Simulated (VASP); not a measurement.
Set up this calculation in VASP 6.6.1, as the native input.

```
Task                   : single point
Functional             : PBE
Potentials or basis    : VASP PAW PBE potentials, release 64 (Zn)
Cutoff                 : 520 eV
k mesh                 : 14 × 8 × 14
Occupations            : gaussian, width 0.1 eV
Spin                   : no spin polarisation
Dipole correction      : no
Further INCAR settings : ALGO = Fast; EDIFF = 1e-06; NBANDS = 19
```

The structure of Zn lies in POSCAR:

```
Zn
1.0
    3.2755188442      0.0000000000      0.0000000000
    0.0000000000      5.2771448746      0.0000000000
   -1.6312370662      0.0000000000      2.9020513307
Zn
2
Direct
    0.6515596900      0.2500000000      0.8042281600
    0.3484403100      0.7500000000      0.1957718400
```

This cell differs from its parent crystal: Hg replaced by Zn, lengths x 0.955, strained.

One way to write it, as run:

INCAR

```
SYSTEM = Zn
ALGO = Fast
EDIFF = 1E-6
ENCUT = 520
GGA = PE
ISIF = 2
ISMEAR = 0
LASPH = .TRUE.
LCHARG = .FALSE.
LREAL = .FALSE.
LWAVE = .FALSE.
NBANDS = 19
NELM = 80
PREC = Accurate
SIGMA = 0.1
```

KPOINTS

```
k-points
0
G
  14 8 14
  0 0 0
```

Potentials or basis: VASP PAW PBE potentials, release 64 (Zn).

The run is started by

```console
$ cat potpaw_PBE.64/Zn/POTCAR > POTCAR
$ mpirun -np 1 vasp_std > vasp.out
```

It gave:

The pressure is -6.9 GPa, the largest force is 0.015 eV/Å and the band gap on the k mesh is zero (bands 12 and 13 overlap by 1.53 eV).

Caveat: the cell differs from its parent crystal (Hg replaced by Zn, lengths x 0.955, strained); the cell stands under tension.

Run time: 3 min on 1 thread of AMD EPYC 9R45 96-Core Processor (Zen 5), with other jobs on the host, peak memory 0.43 GiB.
